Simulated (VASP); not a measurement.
# DyO (F-43m) in VASP: single point with PBE

Aim: the single point of DyO with PBE.

Program: VASP 6.6.1. These are calculated values, not measurements. Logs are shortened: lines on timing, memory, paths and dates and some standing lists are left out, and cuts for length are marked.

### Step 1. The cell of the first run

Symmetry: F-43m, No. 216, cubic system. Conventional cell: a = 5.052 Å, b = 5.052 Å, c = 5.052 Å, α = 90.00°, β = 90.00°, γ = 90.00°. Within 2.9 Å of Dy (site symmetry -43m) lie 4 O at 2.19 Å. Within 2.9 Å of O (site symmetry -43m) lie 4 Dy at 2.19 Å.

### Step 2. Single point, PBE, collinear spin, ferromagnetic start

The input, INCAR:

```
SYSTEM = DyO
PREC = Accurate ; ENCUT = 600
EDIFF = 1E-6 ; ISMEAR = -1
SIGMA = 0.05 ; LREAL = .False.
LASPH = .True. ; NELM = 200
ALGO = Normal ; ISIF = 2
LWAVE = .False. ; LCHARG = .False.
ISPIN = 2 ; MAGMOM = 6.5 0
LORBIT = 11 ; LMAXMIX = 6
GGA = PE ; NBANDS = 24
GGA_COMPAT = .False.
```

The input, KPOINTS:

```
regular mesh
0
Gamma
  9 9 9
  0 0 0
```

The input, POSCAR:

```
DyO
1.0
    0.0000000000      2.5261071900      2.5261071900
    2.5261071900      0.0000000000      2.5261071900
    2.5261071900      2.5261071900      0.0000000000
Dy O
1 1
Direct
    0.0000000000      0.0000000000      0.0000000000
    0.2500000000      0.2500000000      0.2500000000
```

Potentials or basis: VASP PAW PBE potentials, release 64 (Dy, O).

On the command line:

```sh
cat potpaw_PBE.64/Dy/POTCAR potpaw_PBE.64/O/POTCAR > POTCAR
mpirun -np 1 vasp_std > vasp.out
```

OUTCAR:

```text
SYSTEM = DyO
   PREC = Accurate
   ENCUT = 600
   EDIFF = 1E-6
   ISMEAR = -1
   LREAL = .False.
   LASPH = .True.
   NELM = 200
   ISIF = 2
   ISPIN = 2
   LORBIT = 11
   GGA = PE

 ion  position               nearest neighbor table
   1  0.000  0.000  0.000-   2 2.19   2 2.19   2 2.19   2 2.19
   2  0.250  0.250  0.250-   1 2.19   1 2.19   1 2.19   1 2.19

  LATTYP: Found a face centered cubic cell.
 ALAT       =     5.0522143800

  Lattice vectors:

 A1 = (   0.0000000000,   2.5261071900,   2.5261071900)
 A2 = (   2.5261071900,   0.0000000000,   2.5261071900)
 A3 = (   2.5261071900,   2.5261071900,   0.0000000000)

Analysis of symmetry for initial positions (statically):
=====================================================================
 Subroutine PRICEL returns:
 Original cell was already a primitive cell.

 Routine SETGRP: Setting up the symmetry group for a
 face centered cubic supercell.

 Subroutine GETGRP returns: Found 24 space group operations
 (whereof 24 operations were pure point group operations)
 out of a pool of 48 trial point group operations.

The static configuration has the point symmetry T_d .

Analysis of symmetry for dynamics (positions and initial velocities):
=====================================================================
 Subroutine PRICEL returns:
 Original cell was already a primitive cell.

 Routine SETGRP: Setting up the symmetry group for a
 face centered cubic supercell.

 Subroutine GETGRP returns: Found 24 space group operations
 (whereof 24 operations were pure point group operations)
 out of a pool of 48 trial point group operations.

The dynamic configuration has the point symmetry T_d .

Analysis of structural, dynamic, and magnetic symmetry:
=====================================================================
 Subroutine PRICEL returns:
 Original cell was already a primitive cell.

 Routine SETGRP: Setting up the symmetry group for a
 face centered cubic supercell.

 Subroutine GETGRP returns: Found 24 space group operations
 (whereof 24 operations were pure point group operations)
 out of a pool of 48 trial point group operations.

The overall configuration has the point symmetry T_d .

 Subroutine INISYM returns: Found 24 space group operations
 (whereof 24 operations are pure point group operations),
 and found     1 'primitive' translations

[... 115 lines left out ...]
  volume/ion in A,a.u.               =      16.12       108.78
  Fermi-wavevector in a.u.,A,eV,Ry     =   1.523833  2.879628 31.593659  2.322068
  Thomas-Fermi vector in A             =   2.632223
   LORBIT       =     11    0 simple, 1 ext, 2 COOP (PROOUT), +10 PAW based schemes
   GGA     = PE    functional components
   LHFCALC =     F    Hartree Fock is set to
   AEXX    =    0.0000 exact exchange contribution
   IVDW    =     0    specifies the selected vdW correction
   LEPSILON=     F    determine dielectric tensor
   LRPA    =     F    only Hartree local field effects (RPA)
 spin polarized calculation
  energy-cutoff  :      600.00
  volume of cell :       32.24
 maximum number of plane-waves:      1089
 NGX is ok and might be reduce to    30

 number of electron      25.9999997 magnetization       4.0392795

 Free energy of the ion-electron system (eV)
  ---------------------------------------------------
  ext. energy  EPLUGINS =         0.00000000
  ---------------------------------------------------
  free energy    TOTEN  =       -17.90210621 eV

  energy without entropy =      -17.79180220  energy(sigma->0) =      -17.84695420

 E-fermi :   4.8407     XC(G=0): -11.0537

 val. band max:        4.8401059178   @ k =  -0.2222   0.3333   0.1111
 cond. band min:       4.8407377806   @ k =  -0.2222   0.1111   0.0000
 fundamental gap:      0.0006318628
 Fermi energy:         4.8407176773

 spin component 1

 k-point     1 :       0.0000    0.0000    0.0000
  band No.  band energies     occupation
      1     -42.2873      1.00000
      2     -17.8735      1.00000
      3     -17.8735      1.00000
      4     -17.8735      1.00000
      5     -15.3602      1.00000
      6      -1.6222      1.00000
[... 637 lines left out ...]
     23      17.8005      0.00000
     24      17.8005      0.00000

 [... further k-points ...]

 spin component 2

 k-point     1 :       0.0000    0.0000    0.0000
  band No.  band energies     occupation
      1     -40.3963      1.00000
      2     -16.5772      1.00000
      3     -16.5772      1.00000
      4     -16.5772      1.00000
      5     -15.3458      1.00000
      6      -1.5493      1.00000
[... 637 lines left out ...]
     23      17.5268      0.00000
     24      17.5268      0.00000

 [... further k-points ...]

------------------------ aborting loop because EDIFF is reached ----------------------------------------

  FORCE on cell =-STRESS in cart. coord.  units (eV):
  Direction    XX          YY          ZZ          XY          YZ          ZX
  --------------------------------------------------------------------------------------
  -------------------------------------------------------------------------------------
  Total        3.3907844      3.3907844      3.3907844      0.0000000      0.0000000      0.0000000
  in kB      168.5099085    168.5099085    168.5099085      0.0000000      0.0000000      0.0000000
  external PRESSURE =     168.5099085 kB  Pullay stress =       0.0000000 kB

 VOLUME and BASIS-vectors are now :
 -----------------------------------------------------------------------------
  energy-cutoff  :      600.00
  volume of cell :       32.24
      direct lattice vectors                 reciprocal lattice vectors
     0.000000000  2.526107190  2.526107190    -0.197933010  0.197933010  0.197933010
     2.526107190  0.000000000  2.526107190     0.197933010 -0.197933010  0.197933010
     2.526107190  2.526107190  0.000000000     0.197933010  0.197933010 -0.197933010

 POSITION                                       TOTAL-FORCE (eV/Angst)
 -----------------------------------------------------------------------------------
      0.00000      0.00000      0.00000        -0.000000     -0.000000     -0.000000
      1.26305      1.26305      1.26305         0.000000      0.000000      0.000000
 -----------------------------------------------------------------------------------
    total drift:                                0.000000      0.000000      0.000000

  FREE ENERGIE OF THE ION-ELECTRON SYSTEM (eV)
  ---------------------------------------------------
  free  energy   TOTEN  =       -17.9021062103 eV

  energy  without entropy=      -17.7918021964  energy(sigma->0) =      -17.84695420

 total charge

# of ion       s       p       d       f       tot
--------------------------------------------------
    1        2.109   5.926   0.625   9.335  17.995
    2        1.570   3.506   0.000   0.000   5.076
--------------------------------------------------
tot          3.678   9.432   0.625   9.335  23.071

 magnetization (x)

# of ion       s       p       d       f       tot
--------------------------------------------------
    1       -0.008  -0.096  -0.106   4.565   4.354
    2       -0.004  -0.006   0.000   0.000  -0.010
--------------------------------------------------
tot         -0.013  -0.102  -0.106   4.565   4.345
```

stdout:

```text
POSCAR found type information on POSCAR DyO
 POSCAR found :  2 types and       2 ions
 scaLAPACK will be used
 LDA part: xc-table for (Slater+PW92), standard interpolation
 POSCAR, INCAR and KPOINTS ok, starting setup
 FFT: planning ... GRIDC
 FFT: planning ... GRID_SOFT
 FFT: planning ... GRID
 WAVECAR not read
 entering main loop
```

Run time: 7.2 min. Hardware: 1 thread of Intel Xeon 8481C, shared host; peak memory 0.24 GiB.

What came out:

```yaml
Free_energy: -17.9021 eV
Pressure: 16.9 GPa
Band_gap_on_the_k_mesh: zero (filled and empty bands overlap)
Net_moment: 4.04 μB per cell
Site_moments: Dy +4.35; O -0.01 μB
Valence_electrons_inside_the_program's_atomic_spheres: Dy 18.00; O 5.08
```

Caveat: the magnetic or orbital state may not be the lowest; the cell stands under pressure; spin-orbit coupling is left out, which moves the levels of the heavy elements; semilocal functionals describe open f shells poorly, which spoils levels, moments and volumes. The state reached can hang on the start; a lower one may exist.
